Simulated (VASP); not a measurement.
# LaAs in VASP: a series of runs

The runs below take LaAs through single point, with PBE+D3(BJ).

All numbers are computed with VASP 6.6.1; they aren't measurements. Logs are shortened: lines on timing, memory, paths and dates and some standing lists are left out, and cuts for length are marked.

### Step 1. The cell of the first run

The cell holds a slab with vacuum, 2 atoms: a = 4.032 Å, b = 4.032 Å, c = 28.000 Å, α = 90.00°, β = 90.00°, γ = 90.00°.

### Step 2. Single point, PBE+D3(BJ) (biaxial strain -0.040, then relaxed in part)

INCAR reads:

```
SYSTEM = LaAs
PREC     = Accurate       ! precision mode
ENCUT    = 400            ! plane-wave cutoff, eV
EDIFF    = 1E-6           ! SCF threshold, eV
ISMEAR   = 0              ! smearing method
SIGMA    = 0.01           ! smearing width, eV
LREAL    = .False.        ! projectors in reciprocal space
LASPH    = .True.         ! aspherical terms in the spheres
NELM     = 200            ! most SCF steps
ALGO     = Normal         ! electronic algorithm
ISIF     = 2              ! what is computed and relaxed
LWAVE    = .False.        ! write WAVECAR
LCHARG   = .False.        ! write CHGCAR
LDIPOL   = .True.       
IDIPOL   = 3            
DIPOL    = 0.5 0.5 0.500
GGA      = PE             ! functional
IVDW     = 12             ! dispersion correction
NBANDS   = 15             ! bands
GGA_COMPAT= .False.      
LMAXMIX  = 6              ! l up to which the mixer works
NELMDL   = -8
```

KPOINTS reads:

```
Automatic mesh
0
Gamma
  8 8 1
  0 0 0
```

POSCAR reads:

```
LaAs
1.0
    4.0321289210      0.0000000000      0.0000000000
    0.0000000000      4.0321289210      0.0000000000
    0.0000000000      0.0000000000     28.0000000000
La As
1 1
Direct
    0.0000000000      0.0000000000      0.5000000000
    0.5000000000      0.5000000000      0.5000000000
```

Potentials or basis: VASP PAW PBE potentials, release 64 (La, As).

Started as:

```sh
> cat potpaw_PBE.64/La/POTCAR potpaw_PBE.64/As/POTCAR > POTCAR
> mpirun -np 1 vasp_std > vasp.out
```

OUTCAR:

```text
SYSTEM = LaAs
   PREC = Accurate
   ENCUT = 400
   EDIFF = 1E-6
   ISMEAR = 0
   LREAL = .False.
   LASPH = .True.
   NELM = 200
   ISIF = 2
   GGA = PE
   IVDW = 12
   NELMDL = -8
 IVDW          = 12

 ion  position               nearest neighbor table
   1  0.000  0.000  0.500-   2 2.85   2 2.85   2 2.85   2 2.85
   2  0.500  0.500  0.500-   1 2.85   1 2.85   1 2.85   1 2.85

  LATTYP: Found a simple tetragonal cell.
 ALAT       =     4.0321289210
 C/A-ratio  =     6.9442224067

  Lattice vectors:

 A1 = (   4.0321289210,   0.0000000000,   0.0000000000)
 A2 = (   0.0000000000,   4.0321289210,   0.0000000000)
 A3 = (   0.0000000000,   0.0000000000,  28.0000000000)

Analysis of symmetry for initial positions (statically):
=====================================================================
 Subroutine PRICEL returns:
 Original cell was already a primitive cell.

 Routine SETGRP: Setting up the symmetry group for a
 simple tetragonal supercell.

 Subroutine GETGRP returns: Found 16 space group operations
 (whereof 16 operations were pure point group operations)
 out of a pool of 16 trial point group operations.

The static configuration has the point symmetry D_4h.

Analysis of symmetry for dynamics (positions and initial velocities):
=====================================================================
 Subroutine PRICEL returns:
 Original cell was already a primitive cell.

 Routine SETGRP: Setting up the symmetry group for a
 simple tetragonal supercell.

 Subroutine GETGRP returns: Found 16 space group operations
 (whereof 16 operations were pure point group operations)
 out of a pool of 16 trial point group operations.

The dynamic configuration has the point symmetry D_4h.

 Subroutine INISYM returns: Found 16 space group operations
 (whereof 16 operations are pure point group operations),
 and found     1 'primitive' translations

----------------------------------------------------------------------------------------

                                     Primitive cell

  volume of cell :     455.2258

  direct lattice vectors                    reciprocal lattice vectors
     4.032128921  0.000000000  0.000000000     0.248007943  0.000000000  0.000000000
     0.000000000  4.032128921  0.000000000     0.000000000  0.248007943  0.000000000
     0.000000000  0.000000000 28.000000000     0.000000000  0.000000000  0.035714286

  length of vectors
     4.032128921  4.032128921 28.000000000     0.248007943  0.248007943  0.035714286

  position of ions in fractional coordinates (direct lattice)
     0.000000000  0.000000000  0.500000000
     0.500000000  0.500000000  0.500000000

  ion indices of the primitive-cell ions
   primitive index   ion index
                 1           1
                 2           2

----------------------------------------------------------------------------------------

 KPOINTS: Automatic mesh

Automatic generation of k-mesh.
 Grid dimensions read from file:
 generate k-points for:    8    8    1

 Generating k-lattice:

  Cartesian coordinates                     Fractional coordinates (reciprocal lattice)
     0.031000993  0.000000000  0.000000000     0.125000000  0.000000000  0.000000000
     0.000000000  0.031000993  0.000000000     0.000000000  0.125000000  0.000000000
     0.000000000  0.000000000  0.035714286     0.000000000  0.000000000  1.000000000

  Length of vectors
     0.031000993  0.031000993  0.035714286

  Shift w.r.t. Gamma in fractional coordinates (k-lattice)
     0.000000000  0.000000000  0.000000000

 Subroutine IBZKPT returns following result:
 ===========================================

 Found     15 irreducible k-points:

 Following reciprocal coordinates:
            Coordinates               Weight
  0.000000  0.000000  0.000000      1.000000
  0.125000  0.000000  0.000000      4.000000
  0.250000  0.000000  0.000000      4.000000
  0.375000  0.000000  0.000000      4.000000
  0.500000  0.000000  0.000000      2.000000
  0.125000  0.125000  0.000000      4.000000
  0.250000  0.125000  0.000000      8.000000
  0.375000  0.125000  0.000000      8.000000
  0.500000  0.125000  0.000000      4.000000
  0.250000  0.250000  0.000000      4.000000
  0.375000  0.250000  0.000000      8.000000
  0.500000  0.250000  0.000000      4.000000
  0.375000  0.375000  0.000000      4.000000
  0.500000  0.375000  0.000000      4.000000
  0.500000  0.500000  0.000000      1.000000
   k-points           NKPTS =     15   k-points in BZ     NKDIM =     15   number of bands    NBANDS=     15
   number of dos      NEDOS =    301   number of ions     NIONS =      2
   total plane-waves  NPLWV = 150528
   dimension x,y,z NGX =    28 NGY =   28 NGZ =  192
   dimension x,y,z NGXF=    56 NGYF=   56 NGZF=  384
   ions per type =               1   1
   NGX,Y,Z   is equivalent  to a cutoff of  11.54, 11.54, 11.40 a.u.
   NGXF,Y,Z  is equivalent  to a cutoff of  23.09, 23.09, 22.80 a.u.
 SYSTEM =  LaAs
   PREC   = accura    normal or accurate (medium, high low for compatibility)
   ISTART =      0    job   : 0-new  1-cont  2-samecut
   ICHARG =      2    charge: 1-file 2-atom 10-const
   ISPIN  =      1    spin polarized calculation?
   LNONCOLLINEAR =      F non collinear calculations
   LSORBIT =      F    spin-orbit coupling
   LASPH  =      T    aspherical Exc in radial PAW
   ENCUT  =  400.0 eV  29.40 Ry    5.42 a.u.   6.58  6.58 45.66*2*pi/ulx,y,z
   NELM   =    200;   NELMIN=  2; NELMDL= -8     # of ELM steps
   EDIFF  = 0.1E-05   stopping-criterion for ELM
   LREAL  =      F    real-space projection
   EDIFFG = 0.1E-04   stopping-criterion for IOM
   NSW    =      0    number of steps for IOM
   IBRION =     -1    ionic relax: 0-MD 1-quasi-New 2-CG
   NFREE  =      0    steps in history (QN), initial steepest desc. (CG)
   ISIF   =      2    stress and relaxation
   ISYM   =      2    0-nonsym 1-usesym 2-fastsym
   POTIM  = 0.5000    time-step for ionic-motion
   TEBEG  =    0.0;   TEEND  =   0.0 temperature during run
   PSTRESS=    0.0 pullay stress
   NELECT =      16.0000    total number of electrons
   NUPDOWN=      -1.0000    fix difference up-down
   EMIN   =  10.00;   EMAX   =-10.00  energy-range for DOS
   EFERMI =   0.00;   METHOD = LEGACY
   ISMEAR =     0;   SIGMA  =   0.01  broadening in eV -4-tet -1-fermi 0-gaus
   EFERMI_NEDOS =   21; number of points for ismear=-14 and -15
   IALGO  =     38    algorithm
   IMIX   =      4    mixing-type and parameters
     AMIX     =   0.40;   BMIX     =  1.00
     AMIX_MAG =   1.60;   BMIX_MAG =  1.00
  volume/ion in A,a.u.               =     227.61      1536.01
  Fermi-wavevector in a.u.,A,eV,Ry     =   0.536256  1.013378  3.912641  0.287571
  Thomas-Fermi vector in A             =   1.561493
   LORBIT       =      0    0 simple, 1 ext, 2 COOP (PROOUT), +10 PAW based schemes
   GGA     = PE    functional components
   LHFCALC =     F    Hartree Fock is set to
   AEXX    =    0.0000 exact exchange contribution
   IVDW    =    12    specifies the selected vdW correction
   LEPSILON=     F    determine dielectric tensor
   LRPA    =     F    only Hartree local field effects (RPA)
 non-spin polarized calculation
 Gauss-broadening in eV      SIGMA  =   0.01
  energy-cutoff  :      400.00
  volume of cell :      455.23
 maximum number of plane-waves:      8347
 NGX is ok and might be reduce to    28
   NGX = 13   NGY = 13   NGZ = 91

 dipolmoment           0.000000      0.000000     -0.000000 electrons x Angstroem

 number of electron      16.0000006 magnetization

 dipolmoment           0.000000      0.000000      0.000000 electrons x Angstroem

 Free energy of the ion-electron system (eV)
  ---------------------------------------------------
  ext. energy  EPLUGINS =         0.00000000
  ---------------------------------------------------
  free energy    TOTEN  =       -10.94957705 eV

  energy without entropy =      -10.94940074  energy(sigma->0) =      -10.94948890

 E-fermi :  -1.8002     XC(G=0):  -1.6859

 val. band max:       -1.8002272162   @ k =   0.0000   0.0000   0.0000
 cond. band min:      -1.8002272153   @ k =   0.0000   0.0000   0.0000
 fundamental gap:      0.0000000009
 Fermi energy:        -1.8002272157

 k-point     1 :       0.0000    0.0000    0.0000
  band No.  band energies     occupation
      1     -34.3425      2.00000
      2     -18.3451      2.00000
      3     -17.9297      2.00000
      4     -17.9297      2.00000
      5     -11.7901      2.00000
      6      -3.2476      2.00000
      7      -2.0487      2.00000
      8      -1.8002      1.00000
      9      -1.8002      1.00000
     10      -1.2391      0.00000
     11       0.3321      0.00000
     12       0.4424      0.00000
     13       0.6375      0.00000
     14       0.6375      0.00000
     15       0.6652      0.00000

 k-point     2 :       0.1250    0.0000    0.0000
  band No.  band energies     occupation
      1     -34.3373      2.00000
      2     -18.3372      2.00000
      3     -18.0477      2.00000
      4     -17.9142      2.00000
      5     -11.5800      2.00000
      6      -3.3232      2.00000
      7      -2.7002      2.00000
      8      -2.2826      2.00000
      9      -1.3663      0.00000
     10      -1.1214      0.00000
     11       0.3692      0.00000
     12       0.3936      0.00000
     13       0.6142      0.00000
     14       0.6179      0.00000
     15       0.6349      0.00000

 k-point     3 :       0.2500    0.0000    0.0000
  band No.  band energies     occupation
      1     -34.3248      2.00000
      2     -18.3182      2.00000
      3     -18.3105      2.00000
      4     -17.8763      2.00000
      5     -11.0650      2.00000
      6      -3.7563      2.00000
      7      -3.5123      2.00000
      8      -3.1150      2.00000
      9      -0.8154      0.00000
     10      -0.6020      0.00000
     11       0.2918      0.00000
     12       0.5117      0.00000
     13       0.5625      0.00000
     14       0.5856      0.00000
     15       0.6004      0.00000

 k-point     4 :       0.3750    0.0000    0.0000
  band No.  band energies     occupation
      1     -34.3122      2.00000
      2     -18.5487      2.00000
      3     -18.2991      2.00000
      4     -17.8378      2.00000
      5     -10.5133      2.00000
      6      -4.6832      2.00000
      7      -3.7317      2.00000
      8      -3.7058      2.00000
      9      -0.3613      0.00000
     10       0.1294      0.00000
     11       0.2922      0.00000
     12       0.4731      0.00000
     13       0.5521      0.00000
     14       0.5967      0.00000
     15       0.6028      0.00000
[... 145 lines left out ...]
 k-point    13 :       0.3750    0.3750    0.0000
  band No.  band energies     occupation
      1     -34.2826      2.00000
      2     -18.3549      2.00000
      3     -18.2992      2.00000
      4     -18.2613      2.00000
      5     -11.3123      2.00000
      6      -3.2923      2.00000
      7      -2.9842      2.00000
      8      -2.3443      2.00000
      9      -0.7684      0.00000
     10      -0.1014      0.00000
     11       0.2650      0.00000
     12       0.5492      0.00000
     13       0.5819      0.00000
     14       0.5821      0.00000
     15       0.6641      0.00000

 k-point    14 :       0.5000    0.3750    0.0000
  band No.  band energies     occupation
      1     -34.2775      2.00000
      2     -18.4044      2.00000
      3     -18.2860      2.00000
      4     -18.2547      2.00000
      5     -11.4494      2.00000
      6      -2.8056      2.00000
      7      -2.7258      2.00000
      8      -2.4135      2.00000
      9      -0.7851      0.00000
     10      -0.4837      0.00000
     11       0.4530      0.00000
     12       0.5242      0.00000
     13       0.5846      0.00000
     14       0.6168      0.00000
     15       0.6605      0.00000

 k-point    15 :       0.5000    0.5000    0.0000
  band No.  band energies     occupation
      1     -34.2724      2.00000
      2     -18.3599      2.00000
      3     -18.3599      2.00000
      4     -18.2484      2.00000
      5     -11.6258      2.00000
      6      -2.4502      2.00000
      7      -2.1710      2.00000
      8      -2.1710      2.00000
      9      -0.9518      0.00000
     10      -0.9518      0.00000
     11       0.5680      0.00000
     12       0.5680      0.00000
     13       0.5852      0.00000
     14       0.6562      0.00000
     15       0.6562      0.00000

------------------------ aborting loop because EDIFF is reached ----------------------------------------

 vacuum level on the upper side and lower side of the slab       (xc-potential included)        -0.007        -0.007

 Edisp (eV)   -0.32982

 E8    (eV) :    -0.1738

  FORCE on cell =-STRESS in cart. coord.  units (eV):
  Direction    XX          YY          ZZ          XY          YZ          ZX
  --------------------------------------------------------------------------------------
  -------------------------------------------------------------------------------------
  Total       4.60546     4.60546    -0.01305     0.00000    -0.00000     0.00000
  in kB      16.20903    16.20903    -0.04593     0.00000    -0.00000     0.00000
  external pressure =       10.79 kB  Pullay stress =        0.00 kB

 VOLUME and BASIS-vectors are now :
 -----------------------------------------------------------------------------
  energy-cutoff  :      400.00
  volume of cell :      455.23
      direct lattice vectors                 reciprocal lattice vectors
     4.032128921  0.000000000  0.000000000     0.248007943  0.000000000  0.000000000
     0.000000000  4.032128921  0.000000000     0.000000000  0.248007943  0.000000000
     0.000000000  0.000000000 28.000000000     0.000000000  0.000000000  0.035714286

 POSITION                                       TOTAL-FORCE (eV/Angst)
 -----------------------------------------------------------------------------------
      0.00000      0.00000     14.00000         0.000000      0.000000      0.000000
      2.01606      2.01606     14.00000         0.000000      0.000000      0.000000
 -----------------------------------------------------------------------------------
    total drift:                                0.000000      0.000000      0.000000

  FREE ENERGIE OF THE ION-ELECTRON SYSTEM (eV)
  ---------------------------------------------------
  free  energy   TOTEN  =       -11.2793942170 eV

  energy  without entropy=      -11.2792179077  energy(sigma->0) =      -11.27930606

 vacuum level on the upper side and lower side of the slab         1.233         1.233
```

Run time: 3.4 min. Hardware: 1 thread of Intel Xeon (Emerald Rapids), shared host; peak memory 0.45 GiB.

What came out:

| Item | Value |
| --- | --- |
| Free energy | -11.2794 eV |
| Band gap on the k mesh | zero (filled and empty bands touch) |
| Dispersion energy per atom | -0.165 eV |

Levels at points of the mesh, in eV from the Fermi level:
```tsv
k point	band 5	band 6	band 7	band 8	band 9	band 10	band 11	band 12
(0.00, 0.00, 0.00)	-9.99	-1.45	-0.25	0.00	0.00	0.56	2.13	2.24
(0.50, 0.00, 0.00)	-8.46	-3.26	-2.15	-1.99	1.75	2.11	2.14	2.19
(0.50, 0.50, 0.00)	-9.83	-0.65	-0.37	-0.37	0.85	0.85	2.37	2.37
```

Caveat: the cell differs from its parent crystal (biaxial strain -0.040, then relaxed in part); spin-orbit coupling is left out, which moves the levels of the heavy elements.

### Step 3. Single point, PBE+D3(BJ)

This run uses another cell than the first one.

INCAR reads:

```
SYSTEM = LaAs
PREC = Accurate ; ENCUT = 400
EDIFF = 1E-6 ; ISMEAR = 0
SIGMA = 0.01 ; LREAL = .FALSE.
LASPH = .TRUE. ; NELM = 200
ALGO = Normal ; ISIF = 2
LWAVE = .FALSE. ; LCHARG = .TRUE.
LDIPOL = .TRUE. ; IDIPOL = 3
DIPOL = 0.5 0.5 0.500 ; GGA = PE
IVDW = 12 ; LELF = .TRUE.
LVHAR = .TRUE. ; LVACPOTAV = .TRUE.
NBANDS = 15 ; GGA_COMPAT = .FALSE.
LMAXMIX = 6 ; NELMDL = -8
```

KPOINTS reads:

```
Automatic mesh
0
G
  8 8 1
  0 0 0
```

POSCAR reads:

```
LaAs
1.0
    4.2001342927      0.0000000000      0.0000000000
    0.0000000000      4.2001342927      0.0000000000
    0.0000000000      0.0000000000     28.0000000000
La As
1 1
Direct
    0.0000000000      0.0000000000      0.4999943016
    0.5000000000      0.5000000000      0.5000056984
```

Potentials or basis: VASP PAW PBE potentials, release 64 (La, As).

Started as:

```sh
> cat potpaw_PBE.64/La/POTCAR potpaw_PBE.64/As/POTCAR > POTCAR
> mpirun -np 1 vasp_std > vasp.out
```

Wall time 2.9 min (1 thread of Intel Xeon 8481C, shared host); peak memory 0.45 GiB.

Results (log left out):

| Item | Value |
| --- | --- |
| Free energy | -11.4566 eV |
| Band gap on the k mesh | 0.07 eV |
| Dispersion energy per atom | -0.151 eV |

Levels at points of the mesh, in eV from the valence-band top:
| k point | band 5 | band 6 | band 7 | band 8 | band 9 | band 10 | band 11 | band 12 |
| --- | --- | --- | --- | --- | --- | --- | --- | --- |
| (0.00, 0.00, 0.00) | -9.62 | -1.14 | 0.00 | 0.00 | 0.07 | 0.79 | 1.98 | 1.99 |
| (0.50, 0.00, 0.00) | -8.54 | -2.90 | -1.81 | -1.54 | 1.76 | 1.88 | 1.91 | 2.00 |
| (0.50, 0.50, 0.00) | -9.42 | -0.55 | -0.55 | -0.37 | 1.02 | 1.02 | 2.06 | 2.07 |

Caveat: semilocal functionals underestimate gaps, and a narrow one can read as zero; spin-orbit coupling is left out, which moves the levels of the heavy elements.
